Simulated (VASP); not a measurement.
# Mn2AlCu3 (R-3m) in VASP: single point with PBE

Aim: the single point of Mn2AlCu3 with PBE.

Program: VASP 6.6.1. These are calculated values, not measurements. Logs are shortened: lines on timing, memory, paths and dates and some standing lists are left out, and cuts for length are marked.

## (1) The cell of the first run

It takes space group R-3m (No. 166, trigonal). Conventional cell: a = 4.834 Å, b = 4.834 Å, c = 11.901 Å, α = 90.00°, β = 90.00°, γ = 120.00°. Within 3.7 Å of Mn (site symmetry 3m) lie 3 Al at 2.83 Å and 9 Cu at 2.83 to 2.84 Å and 4 Mn at 2.95 to 3.00 Å. Al (site symmetry -3m) has 6 Cu at 2.43 Å and 6 Mn at 2.83 Å within 3.2 Å. Cu (site symmetry 2/m) has 4 Cu at 2.42 Å and 2 Al at 2.43 Å and 6 Mn at 2.83 to 2.84 Å within 3.2 Å.

## (2) Single point, PBE, collinear spin, antiferromagnetic start

INCAR reads:

```
SYSTEM = Mn2AlCu3
  PREC = Accurate
  ENCUT = 520
  EDIFF = 1E-7
  ISMEAR = 0
  SIGMA = 0.1
  LREAL = .False.
  LASPH = .True.
  NELM = 150
  ALGO = Normal
  ISIF = 2
  LWAVE = .False.
  LCHARG = .False.
  ISPIN = 2
  MAGMOM = -4 4 0 0 0 0
  LORBIT = 11
  LMAXMIX = 4
  GGA = PE
  NBANDS = 44
```

KPOINTS reads:

```
Automatic mesh
0
Gamma
  6 6 6
  0 0 0
```

POSCAR reads:

```
Mn2AlCu3
1.0
    2.4171901100      1.3955653600      3.9671282800
   -2.4171901100      1.3955653600      3.9671282800
    0.0000000000     -2.7911307200      3.9671282800
Mn Al Cu
2 1 3
Direct
    0.8739780200      0.8739780200      0.8739780200
    0.1260219800      0.1260219800      0.1260219800
    0.5000000000      0.5000000000      0.5000000000
    0.5000000000      0.0000000000      0.5000000000
    0.5000000000      0.5000000000      0.0000000000
    0.0000000000      0.5000000000      0.5000000000
```

Potentials or basis: VASP PAW PBE potentials, release 64 (Mn_pv, Al, Cu).

Launch:

```
> cat potpaw_PBE.64/Mn_pv/POTCAR potpaw_PBE.64/Al/POTCAR potpaw_PBE.64/Cu/POTCAR > POTCAR
> mpirun -np 1 vasp_std > vasp.out
```

OUTCAR:

```text
SYSTEM = Mn2AlCu3
   PREC = Accurate
   ENCUT = 520
   EDIFF = 1E-7
   ISMEAR = 0
   LREAL = .False.
   LASPH = .True.
   NELM = 150
   ISIF = 2
   ISPIN = 2
   LORBIT = 11
   GGA = PE

 ion  position               nearest neighbor table
   1  0.874  0.874  0.874-   3 2.83   3 2.83   3 2.83   5 2.83   4 2.83   6 2.83   6 2.84   6 2.84
                             4 2.84   4 2.84   5 2.84   5 2.84   2 2.95   2 2.95   2 2.95   2 3.00
   2  0.126  0.126  0.126-   3 2.83   3 2.83   3 2.83   5 2.83   6 2.83   4 2.83   4 2.84   6 2.84
                             6 2.84   4 2.84   5 2.84   5 2.84   1 2.95   1 2.95   1 2.95   1 3.00
   3  0.500  0.500  0.500-   5 2.43   5 2.43   6 2.43   4 2.43   4 2.43   6 2.43   1 2.83   2 2.83
                             1 2.83   2 2.83   1 2.83   2 2.83
   4  0.500  0.000  0.500-   5 2.42   5 2.42   6 2.42   6 2.42   3 2.43   3 2.43   1 2.83   2 2.83
                             1 2.84   2 2.84   1 2.84   2 2.84
   5  0.500  0.500  0.000-   4 2.42   6 2.42   4 2.42   6 2.42   3 2.43   3 2.43   1 2.83   2 2.83
                             1 2.84   2 2.84   1 2.84   2 2.84
   6  0.000  0.500  0.500-   5 2.42   5 2.42   4 2.42   4 2.42   3 2.43   3 2.43   1 2.83   2 2.83
                             2 2.84   1 2.84   2 2.84   1 2.84

  LATTYP: Found a trigonal (rhomboedric) cell.
 ALAT       =     4.8506203203
 COS(alpha) =     0.5033424417

  Lattice vectors:

 A1 = (   2.4171901100,   1.3955653600,   3.9671282800)
 A2 = (  -2.4171901100,   1.3955653600,   3.9671282800)
 A3 = (   0.0000000000,  -2.7911307200,   3.9671282800)

Analysis of symmetry for initial positions (statically):
=====================================================================
 Subroutine PRICEL returns:
 Original cell was already a primitive cell.

 Routine SETGRP: Setting up the symmetry group for a
 trigonal (rhombohedral) supercell.

 Subroutine GETGRP returns: Found 12 space group operations
 (whereof 12 operations were pure point group operations)
 out of a pool of 12 trial point group operations.

The static configuration has the point symmetry D_3d.

Analysis of symmetry for dynamics (positions and initial velocities):
=====================================================================
 Subroutine PRICEL returns:
 Original cell was already a primitive cell.

 Routine SETGRP: Setting up the symmetry group for a
 trigonal (rhombohedral) supercell.

 Subroutine GETGRP returns: Found 12 space group operations
 (whereof 12 operations were pure point group operations)
 out of a pool of 12 trial point group operations.

The dynamic configuration has the point symmetry D_3d.

Analysis of structural, dynamic, and magnetic symmetry:
=====================================================================
 Subroutine PRICEL returns:
 Original cell was already a primitive cell.

 Routine SETGRP: Setting up the symmetry group for a
[... 159 lines left out ...]
  ---------------------------------------------------
  free energy    TOTEN  =       -33.16235024 eV

  energy without entropy =      -33.16022250  energy(sigma->0) =      -33.16128637

 E-fermi :   7.8924     XC(G=0): -12.0472

 val. band max:        7.8799144143   @ k =  -0.3333   0.5000   0.3333
 cond. band min:       8.1639574176   @ k =  -0.1667   0.1667   0.0000
 fundamental gap:      0.2840430032
 Fermi energy:         7.8923563863

 spin component 1

 k-point     1 :       0.0000    0.0000    0.0000
  band No.  band energies     occupation
      1     -42.4006      1.00000
      2     -42.3976      1.00000
      3     -42.3976      1.00000
      4     -38.5819      1.00000
      5     -38.5819      1.00000
      6     -38.5395      1.00000
[... 1093 lines left out ...]
     42      16.4996      0.00000
     43      16.7708      0.00000

 [... further k-points ...]

 spin component 2

 k-point     1 :       0.0000    0.0000    0.0000
  band No.  band energies     occupation
      1     -42.4006      1.00000
      2     -42.3976      1.00000
      3     -42.3976      1.00000
      4     -38.5819      1.00000
      5     -38.5819      1.00000
      6     -38.5395      1.00000
[... 1093 lines left out ...]
     42      16.4996      0.00000
     43      16.7708      0.00000

 [... further k-points ...]

 [bands above 43 left out]

------------------------ aborting loop because EDIFF is reached ----------------------------------------

  FORCE on cell =-STRESS in cart. coord.  units (eV):
  Direction    XX          YY          ZZ          XY          YZ          ZX
  --------------------------------------------------------------------------------------
  -------------------------------------------------------------------------------------
  Total        0.2594135      0.2594135     -0.6518822      0.0000000      0.0000000      0.0000000
  in kB        5.1762437      5.1762437    -13.0074225      0.0000000      0.0000000      0.0000000
  external PRESSURE =      -0.8849784 kB  Pullay stress =       0.0000000 kB

 VOLUME and BASIS-vectors are now :
 -----------------------------------------------------------------------------
  energy-cutoff  :      520.00
  volume of cell :       80.29
      direct lattice vectors                 reciprocal lattice vectors
     2.417190110  1.395565360  3.967128280     0.206851748  0.119425913  0.084023835
    -2.417190110  1.395565360  3.967128280    -0.206851748  0.119425913  0.084023835
     0.000000000 -2.791130720  3.967128280     0.000000000 -0.238851825  0.084023835

 POSITION                                       TOTAL-FORCE (eV/Angst)
 -----------------------------------------------------------------------------------
      0.00000      0.00000     10.40155         0.000000      0.000000      0.093575
      0.00000      0.00000      1.49984         0.000000      0.000000     -0.093575
      0.00000      0.00000      5.95069         0.000000      0.000000     -0.000000
      1.20860     -0.69778      3.96713        -0.000000      0.000000      0.000000
      0.00000      1.39557      3.96713         0.000000     -0.000000     -0.000000
     -1.20860     -0.69778      3.96713        -0.000000     -0.000000     -0.000000
 -----------------------------------------------------------------------------------
    total drift:                               -0.000000     -0.000000      0.000000

  FREE ENERGIE OF THE ION-ELECTRON SYSTEM (eV)
  ---------------------------------------------------
  free  energy   TOTEN  =       -33.1623502397 eV

  energy  without entropy=      -33.1602224969  energy(sigma->0) =      -33.16128637

 total charge

# of ion       s       p       d       tot
------------------------------------------
    1        0.274   6.226   4.895  11.395
    2        0.274   6.226   4.895  11.395
    3        0.415   0.427   0.000   0.843
    4        0.487   0.476   9.139  10.102
    5        0.487   0.476   9.139  10.102
    6        0.487   0.476   9.139  10.102
--------------------------------------------------
tot          2.424  14.307  37.207  53.938

 magnetization (x)

# of ion       s       p       d       tot
------------------------------------------
    1       -0.041  -0.059  -3.546  -3.646
    2        0.041   0.059   3.546   3.646
    3        0.000   0.000   0.000   0.000
    4        0.000   0.000   0.000   0.000
    5        0.000   0.000   0.000   0.000
    6        0.000   0.000   0.000   0.000
--------------------------------------------------
tot          0.000   0.000   0.000   0.000
```

Run time: 2.3 min. Hardware: 1 thread of Intel Xeon 6975P-C (Granite Rapids), shared host; peak memory 0.35 GiB.

What came out:

```yaml
Free_energy: -33.1624 eV
Pressure: -0.1 GPa
Largest_force: 0.094 eV/Å
Band_gap_on_the_k_mesh: zero (filled and empty bands overlap)
Net_moment: 0.00 μB per cell
Site_moments: Mn -3.65, +3.65; Al +0.00; Cu +0.00 μB
Valence_electrons_inside_the_program's_atomic_spheres: Mn 11.39; Al 0.84; Cu 10.10
```

Forces in eV/Å, atoms in the order of the input:
```
Mn   0.000  0.000  0.094
Mn   0.000  0.000 -0.094
Al   0.000  0.000  0.000
Cu   0.000  0.000  0.000
Cu   0.000  0.000  0.000
Cu   0.000  0.000  0.000
```

Levels at points of the mesh, in eV from the Fermi level:
Spin up:
| k point | band 28 | band 29 | band 30 | band 31 | band 32 | band 33 | band 34 | band 35 |
| --- | --- | --- | --- | --- | --- | --- | --- | --- |
| (0.00, 0.00, 0.00) | -1.57 | -1.02 | -1.02 | -0.67 | 0.32 | 0.32 | 2.17 | 2.17 |
| (0.50, 0.00, 0.00) | -2.21 | -1.01 | -0.76 | -0.67 | 0.34 | 0.67 | 0.95 | 1.11 |
| (0.50, 0.50, 0.00) | -2.09 | -2.03 | -1.44 | -0.69 | -0.09 | 0.50 | 0.73 | 0.81 |
| (0.50, 0.50, 0.50) | -1.75 | -1.38 | -0.64 | -0.64 | 0.50 | 0.50 | 0.86 | 0.86 |
Spin down:
```csv
k point,band 28,band 29,band 30,band 31,band 32,band 33,band 34,band 35
"(0.00, 0.00, 0.00)",-1.57,-1.02,-1.02,-0.67,0.32,0.32,2.17,2.17
"(0.50, 0.00, 0.00)",-2.21,-1.01,-0.76,-0.67,0.34,0.67,0.95,1.11
"(0.50, 0.50, 0.00)",-2.09,-2.03,-1.44,-0.69,-0.09,0.50,0.73,0.81
"(0.50, 0.50, 0.50)",-1.75,-1.38,-0.64,-0.64,0.50,0.50,0.86,0.86
```

Caveat: the antiferromagnetic order is the one typed at the start, and another may lie lower.

The gap in the log of VASP goes by the Fermi energy; the results here count the filled bands.